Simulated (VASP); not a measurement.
# Ag in VASP: notebook

Ag is run at these levels: PBE; tasks: single point.

All numbers are computed with VASP 6.6.1; they aren't measurements. Logs are shortened: lines on timing, memory, paths and dates and some standing lists are left out, and cuts for length are marked.

## (1) The cell of the first run

The cell holds a sheet with vacuum, 2 atoms: a = 2.746 Å, b = 4.888 Å, c = 23.800 Å, α = 90.00°, β = 90.00°, γ = 90.00°.

The cell was generated, and may not be a known phase.

## (2) Single point, PBE

Input file INCAR:

```
  ALGO = Normal
  DIPOL = 0.5 0.5 0.294
  EDIFF = 1E-6
  ENCUT = 520
  GGA = PE
  IDIPOL = 3
  ISIF = 2
  ISMEAR = 0
  LASPH = T
  LCHARG = F
  LDIPOL = T
  LREAL = F
  LWAVE = F
  NBANDS = 18
  NELM = 100
  PREC = Accurate
  SIGMA = 0.1
```

Input file KPOINTS:

```
k-points
0
Gamma
  4 4 1
```

Input file POSCAR:

```
Ag
1.0
    2.7460264074      0.0000000000      0.0000000000
    0.0000000000      4.8884792416      0.0000000000
    0.0000000000      0.0000000000     23.8000000000
Ag
2
Direct
    0.2500000000      0.7500181479      0.2941176471
    0.7500000000      0.2499818521      0.2941176471
```

Potentials or basis: VASP PAW PBE potentials, release 64 (Ag).

Started as:

```console
> cat potpaw_PBE.64/Ag/POTCAR > POTCAR
> mpirun -np 1 vasp_std > vasp.out
```

OUTCAR:

```text
EDIFF = 1E-6
   ENCUT = 520
   GGA = PE
   ISIF = 2
   ISMEAR = 0
   LASPH = T
   LREAL = F
   NELM = 100
   PREC = Accurate

 ion  position               nearest neighbor table
   1  0.250  0.750  0.294-   2 2.80   2 2.80   2 2.80   2 2.80
   2  0.750  0.250  0.294-   1 2.80   1 2.80   1 2.80   1 2.80

  LATTYP: Found a simple orthorhombic cell.
 ALAT       =     2.7460264074
 B/A-ratio  =     1.7802011038
 C/A-ratio  =     8.6670688730

  Lattice vectors:

 A1 = (   2.7460264074,   0.0000000000,   0.0000000000)
 A2 = (   0.0000000000,   4.8884792416,   0.0000000000)
 A3 = (   0.0000000000,   0.0000000000,  23.8000000000)

Analysis of symmetry for initial positions (statically):
=====================================================================
 Subroutine PRICEL returns:
 Original cell was already a primitive cell.

 Routine SETGRP: Setting up the symmetry group for a
 simple orthorhombic supercell.

 Subroutine GETGRP returns: Found  8 space group operations
 (whereof  2 operations were pure point group operations)
 out of a pool of  8 trial point group operations.

The static configuration has the point symmetry C_2 .
 The point group associated with its full space group is D_2h.

Analysis of symmetry for dynamics (positions and initial velocities):
=====================================================================
 Subroutine PRICEL returns:
 Original cell was already a primitive cell.

 Routine SETGRP: Setting up the symmetry group for a
 simple orthorhombic supercell.

 Subroutine GETGRP returns: Found  8 space group operations
 (whereof  2 operations were pure point group operations)
 out of a pool of  8 trial point group operations.

The dynamic configuration has the point symmetry C_2 .
 The point group associated with its full space group is D_2h.

 Subroutine INISYM returns: Found  8 space group operations
 (whereof  2 operations are pure point group operations),
 and found     1 'primitive' translations

----------------------------------------------------------------------------------------

                                     Primitive cell

  volume of cell :     319.4887

  direct lattice vectors                    reciprocal lattice vectors
     2.746026407  0.000000000  0.000000000     0.364162558  0.000000000  0.000000000
     0.000000000  4.888479242  0.000000000     0.000000000  0.204562595  0.000000000
     0.000000000  0.000000000 23.800000000     0.000000000  0.000000000  0.042016807

  length of vectors
     2.746026407  4.888479242 23.800000000     0.364162558  0.204562595  0.042016807

  position of ions in fractional coordinates (direct lattice)
     0.250000000  0.750018148  0.294117647
     0.750000000  0.249981852  0.294117647

  ion indices of the primitive-cell ions
   primitive index   ion index
                 1           1
                 2           2

----------------------------------------------------------------------------------------

 KPOINTS: k-points

Automatic generation of k-mesh.
 Grid dimensions read from file:
 generate k-points for:    4    4    1

 Generating k-lattice:

  Cartesian coordinates                     Fractional coordinates (reciprocal lattice)
     0.091040639  0.000000000  0.000000000     0.250000000  0.000000000  0.000000000
     0.000000000  0.051140649  0.000000000     0.000000000  0.250000000  0.000000000
     0.000000000  0.000000000  0.042016807     0.000000000  0.000000000  1.000000000

  Length of vectors
     0.091040639  0.051140649  0.042016807

  Shift w.r.t. Gamma in fractional coordinates (k-lattice)
     0.000000000  0.000000000  0.000000000

 Subroutine IBZKPT returns following result:
 ===========================================

 Found      9 irreducible k-points:

 Following reciprocal coordinates:
            Coordinates               Weight
  0.000000  0.000000  0.000000      1.000000
  0.250000  0.000000  0.000000      2.000000
  0.500000  0.000000  0.000000      1.000000
  0.000000  0.250000  0.000000      2.000000
  0.250000  0.250000  0.000000      4.000000
  0.500000  0.250000  0.000000      2.000000
  0.000000  0.500000  0.000000      1.000000
  0.250000  0.500000  0.000000      2.000000
  0.500000  0.500000  0.000000      1.000000
   k-points           NKPTS =      9   k-points in BZ     NKDIM =      9   number of bands    NBANDS=     18
   number of dos      NEDOS =    301   number of ions     NIONS =      2
   total plane-waves  NPLWV = 129600
   dimension x,y,z NGX =    20 NGY =   36 NGZ =  180
   dimension x,y,z NGXF=    40 NGYF=   72 NGZF=  360
   ions per type =               2
   NGX,Y,Z   is equivalent  to a cutoff of  12.11, 12.24, 12.57 a.u.
   NGXF,Y,Z  is equivalent  to a cutoff of  24.22, 24.49, 25.15 a.u.
 SYSTEM =  unknown system
   PREC   = accura    normal or accurate (medium, high low for compatibility)
   ISTART =      0    job   : 0-new  1-cont  2-samecut
   ICHARG =      2    charge: 1-file 2-atom 10-const
   ISPIN  =      1    spin polarized calculation?
   LNONCOLLINEAR =      F non collinear calculations
   LSORBIT =      F    spin-orbit coupling
   LASPH  =      T    aspherical Exc in radial PAW
   ENCUT  =  520.0 eV  38.22 Ry    6.18 a.u.   5.11  9.09 44.25*2*pi/ulx,y,z
   NELM   =    100;   NELMIN=  2; NELMDL= -5     # of ELM steps
   EDIFF  = 0.1E-05   stopping-criterion for ELM
   LREAL  =      F    real-space projection
   EDIFFG = 0.1E-04   stopping-criterion for IOM
   NSW    =      0    number of steps for IOM
   IBRION =     -1    ionic relax: 0-MD 1-quasi-New 2-CG
   NFREE  =      0    steps in history (QN), initial steepest desc. (CG)
   ISIF   =      2    stress and relaxation
   ISYM   =      2    0-nonsym 1-usesym 2-fastsym
   POTIM  = 0.5000    time-step for ionic-motion
   TEBEG  =    0.0;   TEEND  =   0.0 temperature during run
   PSTRESS=    0.0 pullay stress
   NELECT =      22.0000    total number of electrons
   NUPDOWN=      -1.0000    fix difference up-down
   EMIN   =  10.00;   EMAX   =-10.00  energy-range for DOS
   EFERMI =   0.00;   METHOD = LEGACY
   ISMEAR =     0;   SIGMA  =   0.10  broadening in eV -4-tet -1-fermi 0-gaus
   EFERMI_NEDOS =   21; number of points for ismear=-14 and -15
   IALGO  =     38    algorithm
   IMIX   =      4    mixing-type and parameters
     AMIX     =   0.40;   BMIX     =  1.00
     AMIX_MAG =   1.60;   BMIX_MAG =  1.00
  volume/ion in A,a.u.               =     159.74      1078.01
  Fermi-wavevector in a.u.,A,eV,Ry     =   0.671012  1.268030  6.126128  0.450258
  Thomas-Fermi vector in A             =   1.746703
   LORBIT       =      0    0 simple, 1 ext, 2 COOP (PROOUT), +10 PAW based schemes
   GGA     = PE    functional components
   LHFCALC =     F    Hartree Fock is set to
   AEXX    =    0.0000 exact exchange contribution
   IVDW    =     0    specifies the selected vdW correction
   LEPSILON=     F    determine dielectric tensor
   LRPA    =     F    only Hartree local field effects (RPA)
 non-spin polarized calculation
 Gauss-broadening in eV      SIGMA  =   0.10
  energy-cutoff  :      520.00
  volume of cell :      319.49
 maximum number of plane-waves:      8660
   NGX = 11   NGY = 19   NGZ = 89

 dipolmoment           0.000000      0.000000     -0.000000 electrons x Angstroem

 number of electron      22.0000001 magnetization

 dipolmoment           0.000000      0.000000      0.000001 electrons x Angstroem

 Free energy of the ion-electron system (eV)
  ---------------------------------------------------
  ext. energy  EPLUGINS =         0.00000000
  ---------------------------------------------------
  free energy    TOTEN  =        -4.60398924 eV

  energy without entropy =       -4.59693687  energy(sigma->0) =       -4.60046306

 E-fermi :  -3.5032     XC(G=0):  -1.9320

 val. band max:       -3.9914394315   @ k =   0.2500   0.5000   0.0000
 cond. band min:      -3.5031718428   @ k =   0.0000   0.2500   0.0000
 fundamental gap:      0.4882675887
 Fermi energy:        -3.5031718429

 k-point     1 :       0.0000    0.0000    0.0000
  band No.  band energies     occupation
      1      -9.1539      2.00000
      2      -8.9167      2.00000
      3      -7.7662      2.00000
      4      -7.4972      2.00000
      5      -7.2099      2.00000
      6      -6.4800      2.00000
[... 10 lines left out ...]
     17       1.6984      0.00000
     18       2.4435      0.00000

 k-point     2 :       0.2500    0.0000    0.0000
  band No.  band energies     occupation
      1      -8.0832      2.00000
      2      -7.7956      2.00000
      3      -7.6551      2.00000
      4      -7.4215      2.00000
      5      -6.9476      2.00000
      6      -6.8997      2.00000
[... 10 lines left out ...]
     17       2.8016      0.00000
     18       3.7408      0.00000

 k-point     3 :       0.5000    0.0000    0.0000
  band No.  band energies     occupation
      1      -7.9144      2.00000
      2      -7.9144      2.00000
      3      -7.5362      2.00000
      4      -7.5362      2.00000
      5      -7.0293      2.00000
      6      -7.0293      2.00000
[... 10 lines left out ...]
     17       6.0954      0.00000
     18       6.0954      0.00000

 k-point     4 :       0.0000    0.2500    0.0000
  band No.  band energies     occupation
      1      -8.7784      2.00000
      2      -8.7770      2.00000
      3      -7.5817      2.00000
      4      -7.5787      2.00000
      5      -6.9728      2.00000
      6      -6.4900      2.00000
[... 10 lines left out ...]
     17       2.0177      0.00000
     18       2.8553      0.00000

 k-point     5 :       0.2500    0.2500    0.0000
  band No.  band energies     occupation
      1      -8.3433      2.00000
      2      -7.8658      2.00000
      3      -7.4531      2.00000
      4      -7.1454      2.00000
      5      -7.1012      2.00000
      6      -7.0816      2.00000
[... 10 lines left out ...]
     17       3.3925      0.00000
     18       4.1434      0.00000

 k-point     6 :       0.5000    0.2500    0.0000
  band No.  band energies     occupation
      1      -8.5204      2.00000
      2      -8.5204      2.00000
      3      -7.6847      2.00000
      4      -7.6847      2.00000
      5      -6.5137      2.00000
      6      -6.5137      2.00000
[... 10 lines left out ...]
     17       6.3777      0.00000
     18       6.3777      0.00000

 k-point     7 :       0.0000    0.5000    0.0000
  band No.  band energies     occupation
      1      -8.4967      2.00000
      2      -8.4964      2.00000
      3      -7.1507      2.00000
      4      -7.1504      2.00000
      5      -7.0697      2.00000
      6      -7.0692      2.00000
[... 10 lines left out ...]
     17       3.1306      0.00000
     18       3.1307      0.00000

 k-point     8 :       0.2500    0.5000    0.0000
  band No.  band energies     occupation
      1      -8.2071      2.00000
      2      -8.2069      2.00000
      3      -7.3508      2.00000
      4      -7.3506      2.00000
      5      -7.1201      2.00000
      6      -7.1200      2.00000
[... 10 lines left out ...]
     17       4.3932      0.00000
     18       4.3932      0.00000

 k-point     9 :       0.5000    0.5000    0.0000
  band No.  band energies     occupation
      1      -8.8484      2.00000
      2      -8.8484      2.00000
      3      -7.7966      2.00000
      4      -7.7966      2.00000
      5      -6.3647      2.00000
      6      -6.3647      2.00000
[... 10 lines left out ...]
     17       6.3350      0.00000
     18       6.3350      0.00000

------------------------ aborting loop because EDIFF is reached ----------------------------------------

 vacuum level on the upper side and lower side of the slab       (xc-potential included)        -0.008        -0.008

  FORCE on cell =-STRESS in cart. coord.  units (eV):
  Direction    XX          YY          ZZ          XY          YZ          ZX
  --------------------------------------------------------------------------------------
  -------------------------------------------------------------------------------------
  Total       -0.1238280      0.1029288     -0.0182476      0.0000000      0.0000000      0.0000000
  in kB       -0.6209746      0.5161693     -0.0915082      0.0000000      0.0000000      0.0000000
  external PRESSURE =      -0.0654378 kB  Pullay stress =       0.0000000 kB

 VOLUME and BASIS-vectors are now :
 -----------------------------------------------------------------------------
  energy-cutoff  :      520.00
  volume of cell :      319.49
      direct lattice vectors                 reciprocal lattice vectors
     2.746026407  0.000000000  0.000000000     0.364162558  0.000000000  0.000000000
     0.000000000  4.888479242  0.000000000     0.000000000  0.204562595  0.000000000
     0.000000000  0.000000000 23.800000000     0.000000000  0.000000000  0.042016807

 POSITION                                       TOTAL-FORCE (eV/Angst)
 -----------------------------------------------------------------------------------
      0.68651      3.66645      7.00000         0.000000     -0.001157      0.000000
      2.05952      1.22203      7.00000        -0.000000      0.001157      0.000000
 -----------------------------------------------------------------------------------
    total drift:                               -0.000000      0.000000     -0.000057

  FREE ENERGIE OF THE ION-ELECTRON SYSTEM (eV)
  ---------------------------------------------------
  free  energy   TOTEN  =        -4.6039892439 eV

  energy  without entropy=       -4.5969368741  energy(sigma->0) =       -4.60046306

 vacuum level on the upper side and lower side of the slab         1.356         1.357
```

Wall time 45 s (1 thread of Intel Xeon Platinum 8488C (Sapphire Rapids), shared host); peak memory 0.36 GiB.

Results:

| Item | Value |
| --- | --- |
| Free energy | -4.6040 eV |
| Band gap on the k mesh | zero (bands 11 and 12 overlap by 4.45 eV) |

Caveat: the k points lie up to 0.57 Å⁻¹ apart, too coarse for converged energies and pressures of a metal.

## (3) Single point, PBE

Input file INCAR:

```
SYSTEM = Ag
ALGO = Normal
DIPOL = 0.5 0.5 0.294
EDIFF = 1E-6
ENCUT = 520
GGA = PE
IDIPOL = 3
ISIF = 2
ISMEAR = 0
LASPH = .True.
LCHARG = .False.
LDIPOL = .True.
LREAL = .False.
LWAVE = .False.
NBANDS = 18
NELM = 100
PREC = Accurate
SIGMA = 0.1
```

Input file KPOINTS:

```
k-points
0
Gamma
  6 4 1
  0 0 0
```

Input file POSCAR:

```
Ag
1.0
    2.7574219518      0.0000000000      0.0000000000
    0.0000000000      4.8670032971      0.0000000000
    0.0000000000      0.0000000000     23.8000000000
Ag
2
Direct
    0.2500000000      0.7499941336      0.2941176471
    0.7500000000      0.2500058664      0.2941176471
```

Potentials or basis: VASP PAW PBE potentials, release 64 (Ag).

Started as:

```console
> cat potpaw_PBE.64/Ag/POTCAR > POTCAR
> mpirun -np 1 vasp_std > vasp.out
```

Run time: 75 s. Hardware: 1 thread of Intel Xeon Platinum 8488C (Sapphire Rapids), shared host; peak memory 0.4 GiB.

Results (log left out):

```yaml
Free_energy: -4.4967 eV
Band_gap_on_the_k_mesh: zero (bands 11 and 12 overlap by 4.42 eV)
```

Levels at points of the mesh, in eV from the Fermi level:
```csv
k point,band 8,band 9,band 10,band 11,band 12,band 13,band 14,band 15
"(0.00, 0.00, 0.00)",-3.20,-2.93,-2.89,-2.27,0.85,1.83,4.19,4.62
"(0.50, 0.00, 0.00)",-3.62,-3.03,-3.03,1.87,1.87,6.65,6.65,8.63
"(0.00, 0.50, 0.00)",-3.30,-3.05,-3.05,-2.43,-2.43,3.05,3.05,5.73
"(0.50, 0.50, 0.00)",-3.18,-2.24,-2.24,1.99,1.99,5.15,5.15,7.20
```

Caveat: the k points lie up to 0.38 Å⁻¹ apart, too coarse for converged energies and pressures of a metal.

## (4) Single point, PBE

Input file INCAR:

```
  ALGO = Normal
  DIPOL = 0.5 0.5 0.294
  EDIFF = 1E-7
  ENCUT = 520
  GGA = PE
  IDIPOL = 3
  ISIF = 2
  ISMEAR = 0
  LASPH = T
  LCHARG = F
  LDIPOL = T
  LREAL = F
  LWAVE = F
  NBANDS = 18
  NELM = 60
  PREC = Accurate
  SIGMA = 0.1
```

Input file KPOINTS:

```
k-points
0
Gamma
  6 4 1
```

Input file POSCAR:

```
Ag
1.0
    2.7460264074      0.0000000000      0.0000000000
    0.0000000000      4.8884792416      0.0000000000
    0.0000000000      0.0000000000     23.8000000000
Ag
2
Direct
    0.2500000000      0.7500181479      0.2941176471
    0.7500000000      0.2499818521      0.2941176471
```

Started as:

```console
> cat potpaw_PBE.64/Ag/POTCAR > POTCAR
> mpirun -np 1 vasp_std > vasp.out
```

Wall time 70 s (1 thread of Intel Xeon Platinum 8488C (Sapphire Rapids), shared host); peak memory 0.38 GiB.

The run converged. Its results:

```yaml
Free_energy: -4.4949 eV
Band_gap_on_the_k_mesh: zero (bands 11 and 12 overlap by 4.46 eV)
```

Levels at points of the mesh, in eV from the Fermi level:
| k point | band 7 | band 8 | band 9 | band 10 | band 11 | band 12 | band 13 | band 14 | band 15 | band 16 |
| --- | --- | --- | --- | --- | --- | --- | --- | --- | --- | --- |
| (0.00, 0.00, 0.00) | -3.21 | -3.19 | -2.94 | -2.89 | -2.28 | 0.85 | 1.78 | 4.19 | 4.62 | 4.68 |
| (0.50, 0.00, 0.00) | -3.62 | -3.62 | -3.02 | -3.02 | 1.92 | 1.92 | 6.68 | 6.68 | 8.61 | 8.61 |
| (0.00, 0.50, 0.00) | -3.28 | -3.28 | -3.04 | -3.04 | -2.44 | -2.44 | 3.03 | 3.03 | 5.71 | 5.71 |
| (0.50, 0.50, 0.00) | -3.18 | -3.18 | -2.23 | -2.23 | 2.02 | 2.02 | 5.19 | 5.19 | 7.23 | 7.23 |

Caveat: the k points lie up to 0.38 Å⁻¹ apart, too coarse for converged energies and pressures of a metal.

## (5) Summary

| cell | k mesh | gap on the mesh (eV) |
| --- | --- | --- |
| a = 2.746, b = 4.888, c = 23.800 Å, 2 atoms | 4 × 4 × 1 | none |
| a = 2.757, b = 4.867, c = 23.800 Å, 2 atoms | 6 × 4 × 1 | none |
| a = 2.746, b = 4.888, c = 23.800 Å, 2 atoms | 6 × 4 × 1 | none |

Alike in all rows: task single point; level PBE; potentials or basis VASP PAW PBE potentials, release 64 (Ag); no spin polarisation; cutoff (eV) 520; smearing gaussian 0.1 eV.

Caveats: all runs use coarse meshes.

Absolute energies hang on the potentials; compare differences alone.

The gap in the log of VASP goes by the Fermi energy; the results here count the filled bands.